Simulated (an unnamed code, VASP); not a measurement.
## BaTiO3: VASP beside the unnamed code

File INCAR:

```
ALGO = Normal
EDIFF = 1E-6
ENCUT = 1340
GGA = PE
GGA_COMPAT = F
ISIF = 2
ISMEAR = -1
LASPH = T
LCHARG = F
LREAL = F
LWAVE = F
NBANDS = 28
NELM = 120
PREC = Accurate
SIGMA = 0.02
```

KPOINTS

```
k-points
0
Gamma
  6 6 6
```

Contents of POSCAR:

```
BaTiO3
1.0
    3.8131590514      0.0000000000      0.0000000000
    0.0000000000      3.8131590514      0.0000000000
    0.0000000000      0.0000000000      4.5334503277
Ba Ti O
1 1 3
Direct
    0.5000000000      0.5000000000      0.6141888996
    0.0000000000      0.0000000000      0.1248022295
    0.0000000000      0.5000000000      0.0509716146
    0.5000000000      0.0000000000      0.0509716146
    0.0000000000      0.0000000000      0.5190626316
```

Input for the unnamed code:

```yaml
crystal:
  lattice:
    - [3.8131590514, 0.0, 0.0]
    - [0.0, 3.8131590514, 0.0]
    - [0.0, 0.0, 4.5334503277]
  atoms:
    - { symbol: Ba, position: [0.5, 0.5, 0.6141888996] }
    - { symbol: Ti, position: [0.0, 0.0, 0.1248022295] }
    - { symbol: O, position: [0.0, 0.5, 0.0509716146] }
    - { symbol: O, position: [0.5, 0.0, 0.0509716146] }
    - { symbol: O, position: [0.0, 0.0, 0.5190626316] }
kpoints:
  mp_grid: { grid: [6, 6, 6] }
  band_path:
    path:
      - [0.0, 0.0, 0.0]
      - [0.0, 0.5, 0.0]
      - [0.5, 0.5, 0.0]
      - [0.0, 0.0, 0.5]
      - [0.0, 0.5, 0.5]
      - [0.5, 0.5, 0.5]
    npoints: 1
hamiltonian:
  xc: pbe
scf:
  occupations: { method: fermi_dirac, width: 0.02 }
  n_extra_bands: 5
output:
  forces: true
  stress: true
  eigenvalues: true
  write_density: true
  write_potential: true
  elf: true
  volumetric_format: npy
```

Change from the starting cell: epitaxial_xy strain -4.0%.

Alike in both runs: task single point; functional PBE; k mesh 6 × 6 × 6; occupations fermi-dirac, width 0.02 eV; no spin polarisation.

|  | VASP | unnamed code |
| --- | --- | --- |
| version | VASP 6.6.1 | unnamed code |
| potentials or method | VASP PAW PBE potentials, release 64 (Ba_sv, Ti_sv, O_h) | plane waves, PAW |
| plane-wave cutoff (eV) | 1340 | 420 |
| valence electrons in the cell | 40 | 40 |

```csv
,VASP,unnamed code,unnamed code less VASP
gap on the k mesh at the Fermi level (eV),1.92,1.96,+0.038
pressure (GPa),10.4,8.9,-1.54
"traceless stress, the component that is largest in VASP (GPa)",-5.83,-5.61,+0.217
rms of the force components (eV/Å),0.064,0.066,+0.0024
```

Atom by atom the forces differ by 0.031 eV/Å (rms over components).

Neither program's run includes spin-orbit coupling.

Run times:

- unnamed code: 2.9 s of wall time on 2 threads of an AMD EPYC 7R13 (Zen 3), started by `dft run input.yaml --threads 2 --pin off --max-ram 20275MiB --backend cpu --events-out ev --progress --plain --runs-dir out`.

Each time is that of a single run on a host shared with other jobs, which can slow it. A time includes anything else that the run computed. The unnamed code was a development build. These times show the scale of the cost.
